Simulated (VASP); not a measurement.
# GaSb (R3m) in VASP: notebook, part 2 of 2

VASP 6.6.1.

### Step 3. Single point, PBE (strained cell)

File INCAR:

```
ALGO = Normal ; EDIFF = 1E-6
ENCUT = 500 ; GGA = PE
GGA_COMPAT = F ; ISIF = 2
ISMEAR = 0 ; LASPH = T
LCHARG = F ; LREAL = F
LWAVE = F ; NBANDS = 16
NELM = 120 ; PREC = Accurate
SIGMA = 0.1
```

File KPOINTS:

```
k-points
0
Gamma
  12 12 12
```

File POSCAR:

```
GaSb
1.0
    0.0450431235      3.1052215879      3.1052215879
    3.1052215879      0.0450431235      3.1052215879
    3.1052215879      3.1052215879      0.0450431235
Ga Sb
1 1
Direct
    0.0010159532      0.0010159532      0.0010159532
    0.2489840468      0.2489840468      0.2489840468
```

Potentials or basis: VASP PAW PBE potentials, release 64 (Ga_d, Sb).

The run is started by

```sh
> cat potpaw_PBE.64/Ga_d/POTCAR potpaw_PBE.64/Sb/POTCAR > POTCAR
> mpirun -np 1 vasp_std > vasp.out
```

OUTCAR:

```text
EDIFF = 1E-6
   ENCUT = 500
   GGA = PE
   ISIF = 2
   ISMEAR = 0
   LASPH = T
   LREAL = F
   NELM = 120
   PREC = Accurate

 ion  position               nearest neighbor table
   1  0.001  0.001  0.001-   2 2.66   2 2.66   2 2.66   2 2.69
   2  0.249  0.249  0.249-   1 2.66   1 2.66   1 2.66   1 2.69

  LATTYP: Found a trigonal (rhomboedric) cell.
 ALAT       =     4.3916774817
 COS(alpha) =     0.5144514833

  Lattice vectors:

 A1 = (   0.0450431235,   3.1052215879,   3.1052215879)
 A2 = (   3.1052215879,   0.0450431235,   3.1052215879)
 A3 = (   3.1052215879,   3.1052215879,   0.0450431235)

Analysis of symmetry for initial positions (statically):
=====================================================================
 Subroutine PRICEL returns:
 Original cell was already a primitive cell.

 Routine SETGRP: Setting up the symmetry group for a
 trigonal (rhombohedral) supercell.

 Subroutine GETGRP returns: Found  6 space group operations
 (whereof  6 operations were pure point group operations)
 out of a pool of 12 trial point group operations.

The static configuration has the point symmetry C_3v.

Analysis of symmetry for dynamics (positions and initial velocities):
=====================================================================
 Subroutine PRICEL returns:
 Original cell was already a primitive cell.

 Routine SETGRP: Setting up the symmetry group for a
 trigonal (rhombohedral) supercell.

 Subroutine GETGRP returns: Found  6 space group operations
 (whereof  6 operations were pure point group operations)
 out of a pool of 12 trial point group operations.

The dynamic configuration has the point symmetry C_3v.

 Subroutine INISYM returns: Found  6 space group operations
 (whereof  6 operations are pure point group operations),
 and found     1 'primitive' translations

----------------------------------------------------------------------------------------

                                     Primitive cell

  volume of cell :      58.5807

  direct lattice vectors                    reciprocal lattice vectors
     0.045043123  3.105221588  3.105221588    -0.164565660  0.162212667  0.162212667
     3.105221588  0.045043123  3.105221588     0.162212667 -0.164565660  0.162212667
     3.105221588  3.105221588  0.045043123     0.162212667  0.162212667 -0.164565660

  length of vectors
     4.391677482  4.391677482  4.391677482     0.282325619  0.282325619  0.282325619

  position of ions in fractional coordinates (direct lattice)
     0.001015953  0.001015953  0.001015953
     0.248984047  0.248984047  0.248984047

  ion indices of the primitive-cell ions
   primitive index   ion index
                 1           1
                 2           2

----------------------------------------------------------------------------------------

 KPOINTS: k-points

Automatic generation of k-mesh.
 Grid dimensions read from file:
 generate k-points for:   12   12   12

 Generating k-lattice:

  Cartesian coordinates                     Fractional coordinates (reciprocal lattice)
    -0.013713805  0.013517722  0.013517722     0.083333333 -0.000000000 -0.000000000
     0.013517722 -0.013713805  0.013517722    -0.000000000  0.083333333 -0.000000000
     0.013517722  0.013517722 -0.013713805    -0.000000000 -0.000000000  0.083333333

  Length of vectors
     0.023527135  0.023527135  0.023527135

  Shift w.r.t. Gamma in fractional coordinates (k-lattice)
     0.000000000  0.000000000  0.000000000

 Subroutine IBZKPT returns following result:
 ===========================================

 Found    189 irreducible k-points:

 Following reciprocal coordinates:
            Coordinates               Weight
  0.000000  0.000000  0.000000      1.000000
  0.083333 -0.000000 -0.000000      6.000000
  0.166667  0.000000 -0.000000      6.000000
  0.250000  0.000000  0.000000      6.000000
  0.333333 -0.000000 -0.000000      6.000000
  0.416667 -0.000000 -0.000000      6.000000
[... 16 lines left out ...]
  0.500000  0.166667  0.000000     12.000000
 -0.416667  0.166667  0.000000     12.000000
 [... further k-points ...]
   k-points           NKPTS =    189   k-points in BZ     NKDIM =    189   number of bands    NBANDS=     16
   number of dos      NEDOS =    301   number of ions     NIONS =      2
   total plane-waves  NPLWV =  32768
   dimension x,y,z NGX =    32 NGY =   32 NGZ =   32
   dimension x,y,z NGXF=    64 NGYF=   64 NGZF=   64
   ions per type =               1   1
   NGX,Y,Z   is equivalent  to a cutoff of  12.11, 12.11, 12.11 a.u.
   NGXF,Y,Z  is equivalent  to a cutoff of  24.23, 24.23, 24.23 a.u.
 SYSTEM =  unknown system
   PREC   = accura    normal or accurate (medium, high low for compatibility)
   ISTART =      0    job   : 0-new  1-cont  2-samecut
   ICHARG =      2    charge: 1-file 2-atom 10-const
   ISPIN  =      1    spin polarized calculation?
   LNONCOLLINEAR =      F non collinear calculations
   LSORBIT =      F    spin-orbit coupling
   LASPH  =      T    aspherical Exc in radial PAW
   ENCUT  =  500.0 eV  36.75 Ry    6.06 a.u.   8.01  8.01  8.01*2*pi/ulx,y,z
   NELM   =    120;   NELMIN=  2; NELMDL= -5     # of ELM steps
   EDIFF  = 0.1E-05   stopping-criterion for ELM
   LREAL  =      F    real-space projection
   EDIFFG = 0.1E-04   stopping-criterion for IOM
   NSW    =      0    number of steps for IOM
   IBRION =     -1    ionic relax: 0-MD 1-quasi-New 2-CG
   NFREE  =      0    steps in history (QN), initial steepest desc. (CG)
   ISIF   =      2    stress and relaxation
   ISYM   =      2    0-nonsym 1-usesym 2-fastsym
   POTIM  = 0.5000    time-step for ionic-motion
   TEBEG  =    0.0;   TEEND  =   0.0 temperature during run
   PSTRESS=    0.0 pullay stress
   NELECT =      18.0000    total number of electrons
   NUPDOWN=      -1.0000    fix difference up-down
   EMIN   =  10.00;   EMAX   =-10.00  energy-range for DOS
   EFERMI =   0.00;   METHOD = LEGACY
   ISMEAR =     0;   SIGMA  =   0.10  broadening in eV -4-tet -1-fermi 0-gaus
   EFERMI_NEDOS =   21; number of points for ismear=-14 and -15
   IALGO  =     38    algorithm
   IMIX   =      4    mixing-type and parameters
     AMIX     =   0.40;   BMIX     =  1.00
     AMIX_MAG =   1.60;   BMIX_MAG =  1.00
  volume/ion in A,a.u.               =      29.29       197.66
  Fermi-wavevector in a.u.,A,eV,Ry     =   1.104708  2.087595 16.604273  1.220380
  Thomas-Fermi vector in A             =   2.241185
   LORBIT       =      0    0 simple, 1 ext, 2 COOP (PROOUT), +10 PAW based schemes
   GGA     = PE    functional components
   LHFCALC =     F    Hartree Fock is set to
   AEXX    =    0.0000 exact exchange contribution
   IVDW    =     0    specifies the selected vdW correction
   LEPSILON=     F    determine dielectric tensor
   LRPA    =     F    only Hartree local field effects (RPA)
 non-spin polarized calculation
 Gauss-broadening in eV      SIGMA  =   0.10
  energy-cutoff  :      500.00
  volume of cell :       58.58
 maximum number of plane-waves:      1504
   NGX = 17   NGY = 17   NGZ = 17

 number of electron      17.9999996 magnetization

 Free energy of the ion-electron system (eV)
  ---------------------------------------------------
  ext. energy  EPLUGINS =         0.00000000
  ---------------------------------------------------
  free energy    TOTEN  =        -7.36314484 eV

  energy without entropy =       -7.36302101  energy(sigma->0) =       -7.36308293

 E-fermi :   4.7208     XC(G=0):  -8.9900

 val. band max:        4.6935705013   @ k =   0.0000   0.0000   0.0000
 cond. band min:       4.9277267294   @ k =   0.5000   0.0000   0.0000
 fundamental gap:      0.2341562281
 Fermi energy:         4.7208318003

 k-point     1 :       0.0000    0.0000    0.0000
  band No.  band energies     occupation
      1     -10.3521      2.00000
      2     -10.3519      2.00000
      3     -10.3519      2.00000
      4     -10.3057      2.00000
      5     -10.3057      2.00000
      6      -6.6816      2.00000
[... 8 lines left out ...]
     15      13.1881      0.00000
     16      13.1881      0.00000
[... 419 lines left out ...]
 k-point    24 :      -0.4167    0.1667    0.0000
  band No.  band energies     occupation
      1     -10.3805      2.00000
      2     -10.3404      2.00000
      3     -10.3388      2.00000
      4     -10.3068      2.00000
      5     -10.3056      2.00000
      6      -4.9017      2.00000
[... 8 lines left out ...]
     15      13.2287      0.00000
     16      13.7897      0.00000

 [... further k-points ...]

------------------------ aborting loop because EDIFF is reached ----------------------------------------

  FORCE on cell =-STRESS in cart. coord.  units (eV):
  Direction    XX          YY          ZZ          XY          YZ          ZX
  --------------------------------------------------------------------------------------
  -------------------------------------------------------------------------------------
  Total        0.4317750      0.4317750      0.4317750     -0.2056598     -0.2056598     -0.2056598
  in kB       11.8090099     11.8090099     11.8090099     -5.6247785     -5.6247785     -5.6247785
  external PRESSURE =      11.8090099 kB  Pullay stress =       0.0000000 kB

 VOLUME and BASIS-vectors are now :
 -----------------------------------------------------------------------------
  energy-cutoff  :      500.00
  volume of cell :       58.58
      direct lattice vectors                 reciprocal lattice vectors
     0.045043123  3.105221588  3.105221588    -0.164565660  0.162212667  0.162212667
     3.105221588  0.045043123  3.105221588     0.162212667 -0.164565660  0.162212667
     3.105221588  3.105221588  0.045043123     0.162212667  0.162212667 -0.164565660

 POSITION                                       TOTAL-FORCE (eV/Angst)
 -----------------------------------------------------------------------------------
      0.00636      0.00636      0.00636         0.000217      0.000217      0.000217
      1.55752      1.55752      1.55752        -0.000217     -0.000217     -0.000217
 -----------------------------------------------------------------------------------
    total drift:                               -0.000565     -0.000565     -0.000565

  FREE ENERGIE OF THE ION-ELECTRON SYSTEM (eV)
  ---------------------------------------------------
  free  energy   TOTEN  =        -7.3631448378 eV

  energy  without entropy=       -7.3630210144  energy(sigma->0) =       -7.36308293
```

OSZICAR:

```text
N       E                     dE             d eps       ncg     rms          rms(c)
DAV:   1     0.821373168666E+02    0.82137E+02   -0.83780E+03  6088   0.134E+03
DAV:   2    -0.989094986089E+00   -0.83126E+02   -0.80146E+02  7136   0.295E+02
DAV:   3    -0.730031900066E+01   -0.63112E+01   -0.62944E+01  7112   0.647E+01
DAV:   4    -0.741188876714E+01   -0.11157E+00   -0.11155E+00  7744   0.962E+00
DAV:   5    -0.741452284649E+01   -0.26341E-02   -0.26340E-02  7520   0.131E+00    0.309E+00
DAV:   6    -0.737355713442E+01    0.40966E-01   -0.61681E-02  8736   0.381E+00    0.184E+00
DAV:   7    -0.736165453267E+01    0.11903E-01   -0.36460E-02  7112   0.153E+00    0.339E-01
DAV:   8    -0.736261215265E+01   -0.95762E-03   -0.43609E-03  7960   0.741E-01    0.785E-02
DAV:   9    -0.736308688099E+01   -0.47473E-03   -0.65595E-04  7016   0.198E-01    0.316E-02
DAV:  10    -0.736312456630E+01   -0.37685E-04   -0.41799E-05  7968   0.394E-02    0.862E-03
DAV:  11    -0.736314400350E+01   -0.19437E-04   -0.26848E-05  6864   0.337E-02    0.595E-03
DAV:  12    -0.736314483784E+01   -0.83434E-06   -0.15110E-06  7896   0.848E-03
   1 F= -.73631448E+01 E0= -.73630829E+01  d E =-.123823E-03
```

It took 2.7 min on 1 thread of Intel Xeon 8259CL, shared host; peak memory 0.31 GiB.

What came out:

* Free energy: -7.3631 eV
* Pressure: 1.2 GPa
* Band gap on the k mesh: zero (filled and empty bands touch)

Levels at points of the mesh, in eV from the Fermi level:
| k point | band 5 | band 6 | band 7 | band 8 | band 9 | band 10 | band 11 | band 12 | band 13 | band 14 |
| --- | --- | --- | --- | --- | --- | --- | --- | --- | --- | --- |
| (0.00, 0.00, 0.00) | -15.03 | -11.40 | -0.27 | -0.15 | -0.03 | -0.03 | 2.60 | 2.76 | 2.76 | 5.71 |
| (0.50, 0.00, 0.00) | -15.03 | -9.81 | -6.33 | -1.27 | -1.19 | 0.21 | 3.61 | 3.67 | 6.36 | 9.07 |
| (0.50, 0.50, 0.00) | -15.02 | -9.04 | -6.79 | -2.65 | -2.50 | 0.82 | 1.24 | 8.40 | 8.45 | 9.80 |
| (0.50, 0.50, 0.50) | -15.03 | -9.91 | -6.36 | -1.10 | -1.10 | 0.47 | 3.75 | 3.75 | 6.50 | 9.01 |

Caveat: the cell differs from its parent crystal (strained cell); semilocal functionals underestimate gaps, and a narrow one can read as zero; spin-orbit coupling is left out, which moves the levels of the heavy elements.

### Step 4. Single point, PBE

File INCAR:

```
SYSTEM = GaSb
PREC = Accurate ; ENCUT = 500
EDIFF = 1E-6 ; ISMEAR = 0
SIGMA = 0.01 ; LREAL = .FALSE.
LASPH = .TRUE. ; NELM = 120
ALGO = Normal ; ISIF = 2
LWAVE = .FALSE. ; LCHARG = .FALSE.
GGA = PE ; NBANDS = 16
GGA_COMPAT = .FALSE.
```

File KPOINTS:

```
Automatic mesh
0
G
  12 12 12
  0 0 0
```

POSCAR is that of step 3.

Potentials or basis: VASP PAW PBE potentials, release 64 (Ga_d, Sb).

The run is started by

```sh
> cat potpaw_PBE.64/Ga_d/POTCAR potpaw_PBE.64/Sb/POTCAR > POTCAR
> mpirun -np 1 vasp_std > vasp.out
```

OUTCAR:

```text
SYSTEM = GaSb
   PREC = Accurate
   ENCUT = 500
   EDIFF = 1E-6
   ISMEAR = 0
   LREAL = .FALSE.
   LASPH = .TRUE.
   NELM = 120
   ISIF = 2
   GGA = PE

 ion  position               nearest neighbor table
   1  0.001  0.001  0.001-   2 2.66   2 2.66   2 2.66   2 2.69
   2  0.249  0.249  0.249-   1 2.66   1 2.66   1 2.66   1 2.69

  LATTYP: Found a trigonal (rhomboedric) cell.
 ALAT       =     4.3916774817
 COS(alpha) =     0.5144514833

  Lattice vectors:

[... 644 lines left out ...]

  FORCE on cell =-STRESS in cart. coord.  units (eV):
  Direction    XX          YY          ZZ          XY          YZ          ZX
  --------------------------------------------------------------------------------------
  -------------------------------------------------------------------------------------
  Total        0.4317830      0.4317830      0.4317830     -0.2056820     -0.2056820     -0.2056820
  in kB       11.8092282     11.8092282     11.8092282     -5.6253849     -5.6253849     -5.6253849
  external PRESSURE =      11.8092282 kB  Pullay stress =       0.0000000 kB

 VOLUME and BASIS-vectors are now :
 -----------------------------------------------------------------------------
  energy-cutoff  :      500.00
  volume of cell :       58.58
      direct lattice vectors                 reciprocal lattice vectors
     0.045043123  3.105221588  3.105221588    -0.164565660  0.162212667  0.162212667
     3.105221588  0.045043123  3.105221588     0.162212667 -0.164565660  0.162212667
     3.105221588  3.105221588  0.045043123     0.162212667  0.162212667 -0.164565660

 POSITION                                       TOTAL-FORCE (eV/Angst)
 -----------------------------------------------------------------------------------
      0.00636      0.00636      0.00636         0.000282      0.000282      0.000282
      1.55752      1.55752      1.55752        -0.000282     -0.000282     -0.000282
 -----------------------------------------------------------------------------------
    total drift:                               -0.000565     -0.000565     -0.000565

  FREE ENERGIE OF THE ION-ELECTRON SYSTEM (eV)
  ---------------------------------------------------
  free  energy   TOTEN  =        -7.3630720335 eV

  energy  without entropy=       -7.3630655035  energy(sigma->0) =       -7.36306877
```

It took 2.8 min on 1 thread of Intel Xeon 8259CL, shared host; peak memory 0.31 GiB.

Results:

```
Free energy            : -7.3631 eV
Pressure               : 1.2 GPa
Band gap on the k mesh : zero (filled and empty bands touch)
```

Stress tensor (GPa, compression positive):
```
 1.18 -0.56 -0.56
-0.56  1.18 -0.56
-0.56 -0.56  1.18
```

Caveat: semilocal functionals underestimate gaps, and a narrow one can read as zero; spin-orbit coupling is left out, which moves the levels of the heavy elements.

### Step 5. Single point, PBE (strained cell)

File INCAR:

```
PREC = Accurate
ENCUT = 500
EDIFF = 1E-6
ISMEAR = 0
SIGMA = 0.1
LREAL = False
LASPH = True
NELM = 120
ALGO = Normal
ISIF = 2
LWAVE = False
LCHARG = True
GGA = PE
LELF = True
LVHAR = True
NBANDS = 16
GGA_COMPAT = False
```

File KPOINTS:

```
Automatic mesh
0
Gamma
  12 12 12
```

File POSCAR:

```
GaSb
1.0
    0.0497084827      3.1098869470      3.1098869470
    3.1098869470      0.0497084827      3.1098869470
    3.1098869470      3.1098869470      0.0497084827
Ga Sb
1 1
Direct
    0.0011058312      0.0011058312      0.0011058312
    0.2488941688      0.2488941688      0.2488941688
```

The run is started by

```sh
> cat potpaw_PBE.64/Ga_d/POTCAR potpaw_PBE.64/Sb/POTCAR > POTCAR
> mpirun -np 1 vasp_std > vasp.out
```

It took 2.9 min on 1 thread of Intel Xeon 8259CL, shared host; peak memory 0.31 GiB.

The run converged. Its results:

```
Free energy            : -7.3631 eV
Pressure               : 1.1 GPa
Band gap on the k mesh : zero (filled and empty bands touch)
```

Stress tensor (GPa, compression positive):
```
 1.07 -0.62 -0.62
-0.62  1.07 -0.62
-0.62 -0.62  1.07
```

Levels at points of the mesh, in eV from the Fermi level:
| k point | band 7 | band 8 | band 9 | band 10 | band 11 | band 12 |
| --- | --- | --- | --- | --- | --- | --- |
| (0.00, 0.00, 0.00) | -0.30 | -0.16 | -0.03 | -0.03 | 2.59 | 2.76 |
| (0.50, 0.00, 0.00) | -6.32 | -1.28 | -1.19 | 0.19 | 3.60 | 3.67 |
| (0.50, 0.50, 0.00) | -6.79 | -2.65 | -2.49 | 0.81 | 1.24 | 8.38 |
| (0.50, 0.50, 0.50) | -6.36 | -1.09 | -1.09 | 0.48 | 3.75 | 3.75 |

Caveat: the cell differs from its parent crystal (strained cell); semilocal functionals underestimate gaps, and a narrow one can read as zero; spin-orbit coupling is left out, which moves the levels of the heavy elements.

### Step 6. Summary

| cell | smearing | gap on the mesh (eV) | pressure (GPa) |
| --- | --- | --- | --- |
| a = 4.394 Å, angles 59.0°, 2 atoms, atomic positions A | gaussian 0.1 eV | none | 1.1 |
| a = 4.392 Å, angles 59.0°, 2 atoms, atomic positions B | gaussian 0.1 eV | none | 1.2 |
| a = 4.392 Å, angles 59.0°, 2 atoms, atomic positions B | gaussian 0.01 eV | none | 1.2 |
| a = 4.398 Å, angles 58.9°, 2 atoms, atomic positions C | gaussian 0.1 eV | none | 1.1 |

Alike in all rows: task single point; level PBE; potentials or basis VASP PAW PBE potentials, release 64 (Ga_d, Sb); no spin polarisation; k mesh 12 × 12 × 12; cutoff (eV) 500.

Caveats: semilocal functionals underestimate gaps, and a narrow one can read as zero; spin-orbit coupling is left out, which moves the levels of the heavy elements.

Absolute energies hang on the potentials; compare differences alone.

The gap in the log of VASP goes by the Fermi energy; the results here count the filled bands.